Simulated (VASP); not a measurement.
# Ca3MgO4 (an interface model) in VASP: single point with PBEsol

Aim: the single point of Ca3MgO4 (an interface model) with PBEsol.

Everything below comes from runs of VASP 6.6.1. Logs are shortened: lines on timing, memory, paths and dates and some standing lists are left out, and cuts for length are marked.

## (1) The cell of the first run

The cell holds layers of an interface, 16 atoms: a = 3.371 Å, b = 3.371 Å, c = 18.272 Å, α = 90.00°, β = 90.00°, γ = 90.00°.

## (2) Single point, PBEsol

INCAR reads:

```
PREC = Accurate
ENCUT = 520
EDIFF = 1E-6
ISMEAR = -1
SIGMA = 0.05
LREAL = False
LASPH = True
NELM = 120
ALGO = Normal
ISIF = 2
LWAVE = False
LCHARG = False
GGA = PS
NBANDS = 70
GGA_COMPAT = False
```

KPOINTS reads:

```
regular mesh
0
Gamma
  6 6 1
```

POSCAR reads:

```
Ca3MgO4
1.0
    2.3838000000      2.3838000000      0.0000000000
   -2.3838000000      2.3838000000      0.0000000000
    0.0000000000      0.0000000000     18.2719695202
O Mg Ca
8 2 6
Direct
    0.5000000000      0.5000000000      0.9895040000
    0.5000000000      0.5000000000      0.2141480000
    0.5000000000      0.5000000000      0.4770240000
    0.5000000000      0.5000000000      0.7374560000
    0.0000000000      0.0000000000      0.0953910000
    0.0000000000      0.0000000000      0.3474380000
    0.0000000000      0.0000000000      0.6078690000
    0.0000000000      0.0000000000      0.8707500000
    0.0000000000      0.0000000000      0.9867000000
    0.5000000000      0.5000000000      0.0981860000
    0.0000000000      0.0000000000      0.2165020000
    0.0000000000      0.0000000000      0.4772690000
    0.0000000000      0.0000000000      0.7382130000
    0.5000000000      0.5000000000      0.3466720000
    0.5000000000      0.5000000000      0.6076180000
    0.5000000000      0.5000000000      0.8683840000
```

Potentials or basis: VASP PAW PBE potentials, release 64 (O, Mg, Ca_sv).

Started as:

```console
cat potpaw_PBE.64/O/POTCAR potpaw_PBE.64/Mg/POTCAR potpaw_PBE.64/Ca_sv/POTCAR > POTCAR
mpirun -np 1 vasp_std > vasp.out
```

OUTCAR:

```text
PREC = Accurate
   ENCUT = 520
   EDIFF = 1E-6
   ISMEAR = -1
   LREAL = False
   LASPH = True
   NELM = 120
   ISIF = 2
   GGA = PS

 ion  position               nearest neighbor table
   1  0.500  0.500  0.990-  10 1.99  16 2.21   9 2.38   9 2.38   9 2.38   9 2.38
   2  0.500  0.500  0.214-  10 2.12  11 2.38  11 2.38  11 2.38  11 2.38  14 2.42
   3  0.500  0.500  0.477-  14 2.38  12 2.38  12 2.38  12 2.38  12 2.38  15 2.39
   4  0.500  0.500  0.737-  15 2.37  13 2.38  13 2.38  13 2.38  13 2.38  16 2.39
   5  0.000  0.000  0.095-   9 1.99  11 2.21  10 2.38  10 2.38  10 2.38  10 2.38
   6  0.000  0.000  0.347-  12 2.37  14 2.38  14 2.38  14 2.38  14 2.38  11 2.39
   7  0.000  0.000  0.608-  13 2.38  15 2.38  15 2.38  15 2.38  15 2.38  12 2.39
   8  0.000  0.000  0.871-   9 2.12  16 2.38  16 2.38  16 2.38  16 2.38  13 2.42
   9  0.000  0.000  0.987-   5 1.99   8 2.12   1 2.38   1 2.38   1 2.38   1 2.38  10 3.14  10 3.14
                            10 3.14  10 3.14  16 3.22  16 3.22  16 3.22  16 3.22
  10  0.500  0.500  0.098-   1 1.99   2 2.12   5 2.38   5 2.38   5 2.38   5 2.38   9 3.14   9 3.14
                             9 3.14   9 3.14  11 3.22  11 3.22  11 3.22  11 3.22
  11  0.000  0.000  0.217-   5 2.21   2 2.38   2 2.38   2 2.38   2 2.38   6 2.39  10 3.22  10 3.22
                            10 3.22  10 3.22
  12  0.000  0.000  0.477-   6 2.37   3 2.38   3 2.38   3 2.38   3 2.38   7 2.39
  13  0.000  0.000  0.738-   7 2.38   4 2.38   4 2.38   4 2.38   4 2.38   8 2.42
  14  0.500  0.500  0.347-   3 2.38   6 2.38   6 2.38   6 2.38   6 2.38   2 2.42
  15  0.500  0.500  0.608-   4 2.37   7 2.38   7 2.38   7 2.38   7 2.38   3 2.39
  16  0.500  0.500  0.868-   1 2.21   8 2.38   8 2.38   8 2.38   8 2.38   4 2.39   9 3.22   9 3.22
                             9 3.22   9 3.22

  LATTYP: Found a simple tetragonal cell.
 ALAT       =     3.3712022900
 C/A-ratio  =     5.4200157536

  Lattice vectors:

 A1 = (   2.3838000000,   2.3838000000,   0.0000000000)
 A2 = (  -2.3838000000,   2.3838000000,   0.0000000000)
 A3 = (   0.0000000000,   0.0000000000,  18.2719695202)

Analysis of symmetry for initial positions (statically):
=====================================================================
 Subroutine PRICEL returns:
 Original cell was already a primitive cell.

 Routine SETGRP: Setting up the symmetry group for a
 simple tetragonal supercell.

 Subroutine GETGRP returns: Found  8 space group operations
 (whereof  8 operations were pure point group operations)
 out of a pool of 16 trial point group operations.

The static configuration has the point symmetry C_4v.

Analysis of symmetry for dynamics (positions and initial velocities):
=====================================================================
 Subroutine PRICEL returns:
 Original cell was already a primitive cell.

[... 131 lines left out ...]
   NELECT =     112.0000    total number of electrons
   NUPDOWN=      -1.0000    fix difference up-down
   EMIN   =  10.00;   EMAX   =-10.00  energy-range for DOS
   EFERMI =   0.00;   METHOD = LEGACY
   ISMEAR =    -1;   SIGMA  =   0.05  broadening in eV -4-tet -1-fermi 0-gaus
   EFERMI_NEDOS =   21; number of points for ismear=-14 and -15
   IALGO  =     38    algorithm
   IMIX   =      4    mixing-type and parameters
     AMIX     =   0.40;   BMIX     =  1.00
     AMIX_MAG =   1.60;   BMIX_MAG =  1.00
  volume/ion in A,a.u.               =      12.98        87.59
  Fermi-wavevector in a.u.,A,eV,Ry     =   1.332588  2.518226 24.161094  1.775790
  Thomas-Fermi vector in A             =   2.461511
   LORBIT       =      0    0 simple, 1 ext, 2 COOP (PROOUT), +10 PAW based schemes
   GGA     = PS    functional components
   LHFCALC =     F    Hartree Fock is set to
   AEXX    =    0.0000 exact exchange contribution
   IVDW    =     0    specifies the selected vdW correction
   LEPSILON=     F    determine dielectric tensor
   LRPA    =     F    only Hartree local field effects (RPA)
 non-spin polarized calculation
  energy-cutoff  :      520.00
  volume of cell :      207.66
 maximum number of plane-waves:      5644
 NGX is ok and might be reduce to    28
   NGX = 13   NGY = 13   NGZ = 67

 number of electron     111.9999998 magnetization

 Free energy of the ion-electron system (eV)
  ---------------------------------------------------
  ext. energy  EPLUGINS =         0.00000000
  ---------------------------------------------------
  free energy    TOTEN  =      -104.44269374 eV

  energy without entropy =     -104.44269374  energy(sigma->0) =     -104.44269374

 E-fermi :   3.3633     XC(G=0): -10.7562

 val. band max:        2.2813039831   @ k =   0.0000   0.0000   0.0000
 cond. band min:       5.7663601001   @ k =   0.0000   0.0000   0.0000
 fundamental gap:      3.4850561170
 Fermi energy:         3.3633445432

 k-point     1 :       0.0000    0.0000    0.0000
  band No.  band energies     occupation
      1     -35.1683      2.00000
      2     -35.1602      2.00000
      3     -35.0671      2.00000
      4     -34.9976      2.00000
      5     -34.7527      2.00000
      6     -34.7522      2.00000
[... 699 lines left out ...]
     67      10.1556      0.00000
     68      10.1556      0.00000
 [bands above 68 left out]

------------------------ aborting loop because EDIFF is reached ----------------------------------------

  FORCE on cell =-STRESS in cart. coord.  units (eV):
  Direction    XX          YY          ZZ          XY          YZ          ZX
  --------------------------------------------------------------------------------------
  -------------------------------------------------------------------------------------
  Total       -4.7981232     -4.7981232      0.6047332      0.0000000      0.0000000      0.0000000
  in kB      -37.0191966    -37.0191966      4.6657281      0.0000000      0.0000000      0.0000000
  external PRESSURE =     -23.1242217 kB  Pullay stress =       0.0000000 kB

 VOLUME and BASIS-vectors are now :
 -----------------------------------------------------------------------------
  energy-cutoff  :      520.00
  volume of cell :      207.66
      direct lattice vectors                 reciprocal lattice vectors
     2.383800000  2.383800000  0.000000000     0.209749140  0.209749140  0.000000000
    -2.383800000  2.383800000  0.000000000    -0.209749140  0.209749140  0.000000000
     0.000000000  0.000000000 18.271969520     0.000000000  0.000000000  0.054728638

 POSITION                                       TOTAL-FORCE (eV/Angst)
 -----------------------------------------------------------------------------------
      0.00000      2.38380     18.08019         0.000000      0.000000      0.052004
      0.00000      2.38380      3.91291        -0.000000     -0.000000     -0.039605
      0.00000      2.38380      8.71617         0.000000      0.000000     -0.000129
      0.00000      2.38380     13.47477        -0.000000     -0.000000     -0.000167
      0.00000      0.00000      1.74298        -0.000000     -0.000000     -0.053883
      0.00000      0.00000      6.34838        -0.000000     -0.000000     -0.000600
[... 8 lines left out ...]
      0.00000      2.38380     11.10238        -0.000000     -0.000000     -0.002004
      0.00000      2.38380     15.86709        -0.000000     -0.000000     -0.021124
 -----------------------------------------------------------------------------------
    total drift:                               -0.000000      0.000000      0.000191

  FREE ENERGIE OF THE ION-ELECTRON SYSTEM (eV)
  ---------------------------------------------------
  free  energy   TOTEN  =      -104.4426937409 eV

  energy  without entropy=     -104.4426937408  energy(sigma->0) =     -104.44269374
```

OSZICAR:

```text
N       E                     dE             d eps       ncg     rms          rms(c)
DAV:   1     0.125434802913E+04    0.12543E+04   -0.56638E+04  1416   0.161E+03
DAV:   2     0.502348682553E+01   -0.12493E+04   -0.12046E+04  1672   0.480E+02
DAV:   3    -0.111329583730E+03   -0.11635E+03   -0.11553E+03  1860   0.141E+02
DAV:   4    -0.116482415033E+03   -0.51528E+01   -0.51348E+01  2048   0.287E+01
DAV:   5    -0.116868773831E+03   -0.38636E+00   -0.38616E+00  2248   0.556E+00    0.220E+01
DAV:   6    -0.104805495225E+03    0.12063E+02   -0.71301E+01  1942   0.329E+01    0.932E+00
DAV:   7    -0.104655379943E+03    0.15012E+00   -0.68311E+00  1704   0.104E+01    0.502E+00
DAV:   8    -0.104472100310E+03    0.18328E+00   -0.95632E-01  1872   0.479E+00    0.133E+00
DAV:   9    -0.104440903669E+03    0.31197E-01   -0.26116E-01  1880   0.221E+00    0.362E-01
DAV:  10    -0.104442544535E+03   -0.16409E-02   -0.24785E-02  1952   0.590E-01    0.271E-01
DAV:  11    -0.104443174384E+03   -0.62985E-03   -0.11983E-02  1800   0.399E-01    0.174E-01
DAV:  12    -0.104442683861E+03    0.49052E-03   -0.25443E-03  1920   0.225E-01    0.531E-02
DAV:  13    -0.104442696648E+03   -0.12787E-04   -0.96931E-04  1744   0.126E-01    0.247E-02
DAV:  14    -0.104442696439E+03    0.20883E-06   -0.14814E-04  1792   0.484E-02    0.129E-02
DAV:  15    -0.104442694605E+03    0.18342E-05   -0.20219E-05  1632   0.174E-02    0.838E-03
DAV:  16    -0.104442693741E+03    0.86441E-06   -0.68771E-06  1504   0.111E-02
   1 F= -.10444269E+03 E0= -.10444269E+03  d E =-.660131E-10
```

Run time: 3.5 min. Hardware: 1 thread of Intel Xeon 8481C, shared host; peak memory 0.39 GiB.

Results:

```yaml
Free_energy: -104.4427 eV
Pressure: -2.3 GPa
Largest_force: 0.054 eV/Å
Band_gap_on_the_k_mesh: 3.49 eV
```

Forces in eV/Å, atoms in the order of the input:
```
O    0.000  0.000  0.052
O    0.000  0.000 -0.040
O    0.000  0.000  0.000
O    0.000  0.000  0.000
O    0.000  0.000 -0.054
O    0.000  0.000 -0.001
O    0.000  0.000  0.000
O    0.000  0.000  0.039
Mg   0.000  0.000  0.006
Mg   0.000  0.000 -0.005
Ca   0.000  0.000  0.023
Ca   0.000  0.000  0.002
Ca   0.000  0.000  0.005
Ca   0.000  0.000 -0.005
Ca   0.000  0.000 -0.002
Ca   0.000  0.000 -0.021
```

Stress tensor (GPa, compression positive):
```
-3.70  0.00  0.00
 0.00 -3.70  0.00
 0.00  0.00  0.47
```

Caveat: the PAW data sets were made with another functional, which shifts forces and pressure a little.
